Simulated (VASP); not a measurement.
# Mg3TiCu4 (Im-3m) in VASP: a series of runs

Runs on Mg3TiCu4. Level: PBE. Tasks: single point.

All numbers are computed with VASP 6.6.1; they aren't measurements. Logs are shortened: lines on timing, memory, paths and dates and some standing lists are left out, and cuts for length are marked.

### 1 The cell of the first run

Symmetry: Im-3m, No. 229, cubic system. Conventional cell: a = 6.264 Å, b = 6.264 Å, c = 6.264 Å, α = 90.00°, β = 90.00°, γ = 90.00°. Within 3.6 Å of Mg (site symmetry 4/mmm) lie 8 Cu at 2.71 Å and 4 Mg at 3.13 Å and 2 Ti at 3.13 Å. Ti (site symmetry m-3m) has 8 Cu at 2.71 Å and 6 Mg at 3.13 Å within 3.6 Å. Cu (site symmetry -3m) has 6 Mg at 2.71 Å and 2 Ti at 2.71 Å and 6 Cu at 3.13 Å within 3.6 Å.

The cell was generated, and may not be a known phase.

### 2 Single point, PBE

INCAR

```
SYSTEM = Mg3TiCu4
PREC = Accurate
ENCUT = 600
EDIFF = 1E-6
ISMEAR = 0
SIGMA = 0.1
LREAL = .False.
LASPH = .True.
NELM = 120
ALGO = Normal
ISIF = 2
LWAVE = .False.
LCHARG = .False.
GGA = PE
NBANDS = 41
GGA_COMPAT = .False.
```

KPOINTS

```
Automatic mesh
0
Gamma
  4 4 4
  0 0 0
```

POSCAR

```
Mg3TiCu4
1.0
   -3.1319177311      3.1319177311      3.1319177311
    3.1319177311     -3.1319177311      3.1319177311
    3.1319177311      3.1319177311     -3.1319177311
Mg Ti Cu
3 1 4
Direct
    0.0000000000      0.5000000000      0.5000000000
    0.5000000000      0.0000000000      0.5000000000
    0.5000000000      0.5000000000      0.0000000000
    0.0000000000      0.0000000000      0.0000000000
    0.5000000000      0.5000000000      0.5000000000
    0.0000000000      0.0000000000      0.5000000000
    0.0000000000      0.5000000000      0.0000000000
    0.5000000000      0.0000000000      0.0000000000
```

Potentials or basis: VASP PAW PBE potentials, release 64 (Mg, Ti_sv, Cu).

Launch:

```
cat potpaw_PBE.64/Mg/POTCAR potpaw_PBE.64/Ti_sv/POTCAR potpaw_PBE.64/Cu/POTCAR > POTCAR
mpirun -np 1 vasp_std > vasp.out
```

OUTCAR:

```text
SYSTEM = Mg3TiCu4
   PREC = Accurate
   ENCUT = 600
   EDIFF = 1E-6
   ISMEAR = 0
   LREAL = .False.
   LASPH = .True.
   NELM = 120
   ISIF = 2
   GGA = PE

 ion  position               nearest neighbor table
   1  0.000  0.500  0.500-   5 2.71   6 2.71   7 2.71   8 2.71   7 2.71   6 2.71   5 2.71   8 2.71
                             4 3.13   4 3.13   2 3.13   3 3.13   2 3.13   3 3.13
   2  0.500  0.000  0.500-   5 2.71   6 2.71   7 2.71   8 2.71   8 2.71   5 2.71   6 2.71   7 2.71
                             4 3.13   3 3.13   1 3.13   4 3.13   1 3.13   3 3.13
   3  0.500  0.500  0.000-   5 2.71   6 2.71   7 2.71   8 2.71   5 2.71   8 2.71   7 2.71   6 2.71
                             4 3.13   2 3.13   1 3.13   1 3.13   4 3.13   2 3.13
   4  0.000  0.000  0.000-   5 2.71   6 2.71   7 2.71   8 2.71   6 2.71   7 2.71   8 2.71   5 2.71
                             3 3.13   1 3.13   1 3.13   2 3.13   3 3.13   2 3.13
   5  0.500  0.500  0.500-   1 2.71   2 2.71   3 2.71   4 2.71   3 2.71   2 2.71   1 2.71   4 2.71

   6  0.000  0.000  0.500-   1 2.71   2 2.71   3 2.71   4 2.71   4 2.71   1 2.71   2 2.71   3 2.71

   7  0.000  0.500  0.000-   1 2.71   2 2.71   3 2.71   4 2.71   1 2.71   4 2.71   3 2.71   2 2.71

   8  0.500  0.000  0.000-   1 2.71   2 2.71   3 2.71   4 2.71   2 2.71   3 2.71   4 2.71   1 2.71

  LATTYP: Found a body centered cubic cell.
 ALAT       =     6.2638354622

  Lattice vectors:

 A1 = (  -3.1319177311,   3.1319177311,   3.1319177311)
 A2 = (   3.1319177311,  -3.1319177311,   3.1319177311)
 A3 = (   3.1319177311,   3.1319177311,  -3.1319177311)

Analysis of symmetry for initial positions (statically):
=====================================================================
 Subroutine PRICEL returns:
 Original cell was already a primitive cell.

 Routine SETGRP: Setting up the symmetry group for a
 body centered cubic supercell.

 Subroutine GETGRP returns: Found 48 space group operations
 (whereof 48 operations were pure point group operations)
 out of a pool of 48 trial point group operations.

The static configuration has the point symmetry O_h .

Analysis of symmetry for dynamics (positions and initial velocities):
=====================================================================
 Subroutine PRICEL returns:
 Original cell was already a primitive cell.

 Routine SETGRP: Setting up the symmetry group for a
 body centered cubic supercell.

 Subroutine GETGRP returns: Found 48 space group operations
 (whereof 48 operations were pure point group operations)
 out of a pool of 48 trial point group operations.

The dynamic configuration has the point symmetry O_h .

 Subroutine INISYM returns: Found 48 space group operations
 (whereof 48 operations are pure point group operations),
 and found     1 'primitive' translations

----------------------------------------------------------------------------------------

                                     Primitive cell

  volume of cell :     122.8828

  direct lattice vectors                    reciprocal lattice vectors
    -3.131917731  3.131917731  3.131917731     0.000000000  0.159646594  0.159646594
     3.131917731 -3.131917731  3.131917731     0.159646594  0.000000000  0.159646594
     3.131917731  3.131917731 -3.131917731     0.159646594  0.159646594  0.000000000

  length of vectors
     5.424640635  5.424640635  5.424640635     0.225774379  0.225774379  0.225774379

  position of ions in fractional coordinates (direct lattice)
     0.000000000  0.500000000  0.500000000
     0.500000000  0.000000000  0.500000000
     0.500000000  0.500000000  0.000000000
     0.000000000  0.000000000  0.000000000
     0.500000000  0.500000000  0.500000000
     0.000000000  0.000000000  0.500000000
     0.000000000  0.500000000  0.000000000
     0.500000000  0.000000000  0.000000000

  ion indices of the primitive-cell ions
   primitive index   ion index
                 1           1
                 2           2
                 3           3
                 4           4
                 5           5
                 6           6
                 7           7
                 8           8

----------------------------------------------------------------------------------------

 KPOINTS: Automatic mesh

Automatic generation of k-mesh.
 Grid dimensions read from file:
 generate k-points for:    4    4    4

 Generating k-lattice:

  Cartesian coordinates                     Fractional coordinates (reciprocal lattice)
     0.000000000  0.039911649  0.039911649     0.250000000  0.000000000  0.000000000
     0.039911649  0.000000000  0.039911649     0.000000000  0.250000000  0.000000000
     0.039911649  0.039911649  0.000000000     0.000000000  0.000000000  0.250000000

  Length of vectors
     0.056443595  0.056443595  0.056443595

  Shift w.r.t. Gamma in fractional coordinates (k-lattice)
     0.000000000  0.000000000  0.000000000

 Subroutine IBZKPT returns following result:
 ===========================================

 Found      8 irreducible k-points:

 Following reciprocal coordinates:
            Coordinates               Weight
  0.000000  0.000000  0.000000      1.000000
  0.250000  0.000000  0.000000     12.000000
  0.500000  0.000000  0.000000      6.000000
  0.250000  0.250000  0.000000     24.000000
  0.250000  0.250000  0.250000      2.000000
 -0.250000  0.250000  0.250000      6.000000
  0.500000  0.500000  0.250000     12.000000
  0.500000  0.500000  0.500000      1.000000
   k-points           NKPTS =      8   k-points in BZ     NKDIM =      8   number of bands    NBANDS=     41
   number of dos      NEDOS =    301   number of ions     NIONS =      8
   total plane-waves  NPLWV = 110592
   dimension x,y,z NGX =    48 NGY =   48 NGZ =   48
   dimension x,y,z NGXF=    96 NGYF=   96 NGZF=   96
   ions per type =               3   1   4
   NGX,Y,Z   is equivalent  to a cutoff of  14.71, 14.71, 14.71 a.u.
   NGXF,Y,Z  is equivalent  to a cutoff of  29.42, 29.42, 29.42 a.u.
 SYSTEM =  Mg3TiCu4
   PREC   = accura    normal or accurate (medium, high low for compatibility)
   ISTART =      0    job   : 0-new  1-cont  2-samecut
   ICHARG =      2    charge: 1-file 2-atom 10-const
   ISPIN  =      1    spin polarized calculation?
   LNONCOLLINEAR =      F non collinear calculations
   LSORBIT =      F    spin-orbit coupling
   LASPH  =      T    aspherical Exc in radial PAW
   ENCUT  =  600.0 eV  44.10 Ry    6.64 a.u.  10.83 10.83 10.83*2*pi/ulx,y,z
   NELM   =    120;   NELMIN=  2; NELMDL= -5     # of ELM steps
   EDIFF  = 0.1E-05   stopping-criterion for ELM
   LREAL  =      F    real-space projection
   EDIFFG = 0.1E-04   stopping-criterion for IOM
   NSW    =      0    number of steps for IOM
   IBRION =     -1    ionic relax: 0-MD 1-quasi-New 2-CG
   NFREE  =      0    steps in history (QN), initial steepest desc. (CG)
   ISIF   =      2    stress and relaxation
   ISYM   =      2    0-nonsym 1-usesym 2-fastsym
   POTIM  = 0.5000    time-step for ionic-motion
   TEBEG  =    0.0;   TEEND  =   0.0 temperature during run
   PSTRESS=    0.0 pullay stress
   NELECT =      62.0000    total number of electrons
   NUPDOWN=      -1.0000    fix difference up-down
   EMIN   =  10.00;   EMAX   =-10.00  energy-range for DOS
   EFERMI =   0.00;   METHOD = LEGACY
   ISMEAR =     0;   SIGMA  =   0.10  broadening in eV -4-tet -1-fermi 0-gaus
   EFERMI_NEDOS =   21; number of points for ismear=-14 and -15
   IALGO  =     38    algorithm
   IMIX   =      4    mixing-type and parameters
     AMIX     =   0.40;   BMIX     =  1.00
     AMIX_MAG =   1.60;   BMIX_MAG =  1.00
  volume/ion in A,a.u.               =      15.36       103.66
  Fermi-wavevector in a.u.,A,eV,Ry     =   1.303292  2.462865 23.110447  1.698570
  Thomas-Fermi vector in A             =   2.434304
   LORBIT       =      0    0 simple, 1 ext, 2 COOP (PROOUT), +10 PAW based schemes
   GGA     = PE    functional components
   LHFCALC =     F    Hartree Fock is set to
   AEXX    =    0.0000 exact exchange contribution
   IVDW    =     0    specifies the selected vdW correction
   LEPSILON=     F    determine dielectric tensor
   LRPA    =     F    only Hartree local field effects (RPA)
 non-spin polarized calculation
 Gauss-broadening in eV      SIGMA  =   0.10
  energy-cutoff  :      600.00
  volume of cell :      122.88
 maximum number of plane-waves:      4130
 NGX is ok and might be reduce to    48

 number of electron      62.0000014 magnetization

 Free energy of the ion-electron system (eV)
  ---------------------------------------------------
  ext. energy  EPLUGINS =         0.00000000
  ---------------------------------------------------
  free energy    TOTEN  =       -27.53617903 eV

  energy without entropy =      -27.50701118  energy(sigma->0) =      -27.52159511

 E-fermi :   5.5177     XC(G=0): -10.8400

 val. band max:        5.4821067031   @ k =   0.5000   0.5000   0.2500
 cond. band min:       5.5928533817   @ k =   0.5000   0.0000   0.0000
 fundamental gap:      0.1107466786
 Fermi energy:         5.5177432362

 k-point     1 :       0.0000    0.0000    0.0000
  band No.  band energies     occupation
      1     -51.8037      2.00000
      2     -28.0372      2.00000
      3     -28.0372      2.00000
      4     -28.0372      2.00000
      5      -2.4195      2.00000
      6       1.4241      2.00000
[... 33 lines left out ...]
     40       9.1432      0.00000
     41       9.1432      0.00000

 k-point     2 :       0.2500    0.0000    0.0000
  band No.  band energies     occupation
      1     -51.8037      2.00000
      2     -28.0381      2.00000
      3     -28.0376      2.00000
      4     -28.0372      2.00000
      5      -1.9237      2.00000
      6       1.1839      2.00000
[... 33 lines left out ...]
     40       9.6518      0.00000
     41      10.1483      0.00000

 k-point     3 :       0.5000    0.0000    0.0000
  band No.  band energies     occupation
      1     -51.8037      2.00000
      2     -28.0391      2.00000
      3     -28.0381      2.00000
      4     -28.0373      2.00000
      5      -0.5549      2.00000
      6      -0.4884      2.00000
[... 33 lines left out ...]
     40      10.2892      0.00000
     41      11.6762      0.00000

 k-point     4 :       0.2500    0.2500    0.0000
  band No.  band energies     occupation
      1     -51.8037      2.00000
      2     -28.0388      2.00000
      3     -28.0381      2.00000
      4     -28.0375      2.00000
      5      -0.9715      2.00000
      6       0.6131      2.00000
[... 33 lines left out ...]
     40      10.1752      0.00000
     41      11.5316      0.00000

 k-point     5 :       0.2500    0.2500    0.2500
  band No.  band energies     occupation
      1     -51.8036      2.00000
      2     -28.0382      2.00000
      3     -28.0382      2.00000
      4     -28.0382      2.00000
      5       0.2631      2.00000
      6       0.2631      2.00000
[... 33 lines left out ...]
     40       9.8045      0.00000
     41       9.8045      0.00000

 k-point     6 :      -0.2500    0.2500    0.2500
  band No.  band energies     occupation
      1     -51.8037      2.00000
      2     -28.0382      2.00000
      3     -28.0381      2.00000
      4     -28.0381      2.00000
      5      -1.4419      2.00000
      6       1.3215      2.00000
[... 33 lines left out ...]
     40      10.7784      0.00000
     41      10.7784      0.00000

 k-point     7 :       0.5000    0.5000    0.2500
  band No.  band energies     occupation
      1     -51.8036      2.00000
      2     -28.0391      2.00000
      3     -28.0386      2.00000
      4     -28.0382      2.00000
      5      -0.1483      2.00000
      6      -0.0644      2.00000
[... 33 lines left out ...]
     40      11.1487      0.00000
     41      11.6728      0.00000

 k-point     8 :       0.5000    0.5000    0.5000
  band No.  band energies     occupation
      1     -51.8036      2.00000
      2     -28.0390      2.00000
      3     -28.0390      2.00000
      4     -28.0390      2.00000
      5       0.6404      2.00000
      6       0.6404      2.00000
[... 33 lines left out ...]
     40      10.7030      0.00000
     41      10.7030      0.00000

------------------------ aborting loop because EDIFF is reached ----------------------------------------

  FORCE on cell =-STRESS in cart. coord.  units (eV):
  Direction    XX          YY          ZZ          XY          YZ          ZX
  --------------------------------------------------------------------------------------
  -------------------------------------------------------------------------------------
  Total        0.0811442      0.0811442      0.0811442      0.0000000      0.0000000      0.0000000
  in kB        1.0579787      1.0579787      1.0579787      0.0000000      0.0000000      0.0000000
  external PRESSURE =       1.0579787 kB  Pullay stress =       0.0000000 kB

 VOLUME and BASIS-vectors are now :
 -----------------------------------------------------------------------------
  energy-cutoff  :      600.00
  volume of cell :      122.88
      direct lattice vectors                 reciprocal lattice vectors
    -3.131917731  3.131917731  3.131917731     0.000000000  0.159646594  0.159646594
     3.131917731 -3.131917731  3.131917731     0.159646594  0.000000000  0.159646594
     3.131917731  3.131917731 -3.131917731     0.159646594  0.159646594  0.000000000

 POSITION                                       TOTAL-FORCE (eV/Angst)
 -----------------------------------------------------------------------------------
      3.13192      0.00000      0.00000        -0.000000      0.000000      0.000000
      0.00000      3.13192      0.00000        -0.000000      0.000000      0.000000
      0.00000      0.00000      3.13192        -0.000000     -0.000000      0.000000
      0.00000      0.00000      0.00000        -0.000000      0.000000      0.000000
      1.56596      1.56596      1.56596        -0.000000      0.000000     -0.000000
      1.56596      1.56596     -1.56596         0.000000     -0.000000      0.000000
      1.56596     -1.56596      1.56596         0.000000     -0.000000     -0.000000
     -1.56596      1.56596      1.56596         0.000000     -0.000000     -0.000000
 -----------------------------------------------------------------------------------
    total drift:                                0.000000      0.000000     -0.000000

  FREE ENERGIE OF THE ION-ELECTRON SYSTEM (eV)
  ---------------------------------------------------
  free  energy   TOTEN  =       -27.5361790341 eV

  energy  without entropy=      -27.5070111791  energy(sigma->0) =      -27.52159511
```

Wall time 78 s (1 thread of Intel Xeon 8481C, shared host); peak memory 0.35 GiB.

What came out:

| Item | Value |
| --- | --- |
| Free energy | -27.5362 eV |
| Pressure | 0.1 GPa |
| Band gap on the k mesh | zero (bands 31 and 32 overlap by 0.88 eV) |

### 3 Single point, PBE

This run uses another cell than the first one, of 15.44 Å³/atom.

INCAR

```
SYSTEM = Mg3TiCu4
ALGO     = Normal         ! electronic algorithm
EDIFF    = 1E-6           ! SCF threshold, eV
ENCUT    = 600            ! plane-wave cutoff, eV
GGA      = PE             ! functional
GGA_COMPAT= .FALSE.      
ISIF     = 2              ! what is computed and relaxed
ISMEAR   = 0              ! smearing method
LASPH    = .TRUE.         ! aspherical terms in the spheres
LCHARG   = .TRUE.         ! write CHGCAR
LELF     = .TRUE.         ! ELF
LREAL    = .FALSE.        ! projectors in reciprocal space
LVHAR    = .TRUE.       
LWAVE    = .FALSE.        ! write WAVECAR
NBANDS   = 41             ! bands
NELM     = 120            ! most SCF steps
PREC     = Accurate       ! precision mode
SIGMA    = 0.2            ! smearing width, eV
```

KPOINTS

```
k-points
0
G
  4 4 4
  0 0 0
```

Changes to POSCAR since step 2:

```diff
@@ -2,5 +2,5 @@
 1.0
-   -3.1319177311      3.1319177311      3.1319177311
-    3.1319177311     -3.1319177311      3.1319177311
-    3.1319177311      3.1319177311     -3.1319177311
+   -3.1369897060      3.1369897060      3.1369897060
+    3.1369897060     -3.1369897060      3.1369897060
+    3.1369897060      3.1369897060     -3.1369897060
 Mg Ti Cu
```

Potentials or basis: VASP PAW PBE potentials, release 64 (Mg, Ti_sv, Cu).

Launch:

```
cat potpaw_PBE.64/Mg/POTCAR potpaw_PBE.64/Ti_sv/POTCAR potpaw_PBE.64/Cu/POTCAR > POTCAR
mpirun -np 1 vasp_std > vasp.out
```

Wall time 71 s (1 thread of Intel Xeon 8481C, shared host); peak memory 0.35 GiB.

It converged, with:

```
Free energy            : -27.5836 eV
Pressure               : -0.3 GPa
Band gap on the k mesh : zero (bands 31 and 32 overlap by 0.89 eV)
```

Levels at points of the mesh, in eV from the Fermi level:
```tsv
k point	band 29	band 30	band 31	band 32	band 33	band 34
(0.00, 0.00, 0.00)	-0.67	-0.67	-0.67	-0.37	-0.37	-0.37
(0.50, 0.00, 0.00)	-1.46	-1.02	0.11	0.27	0.35	1.72
(0.50, 0.50, 0.50)	-1.90	-1.90	-0.30	-0.30	-0.30	1.30
```

The gap in the log of VASP goes by the Fermi energy; the results here count the filled bands.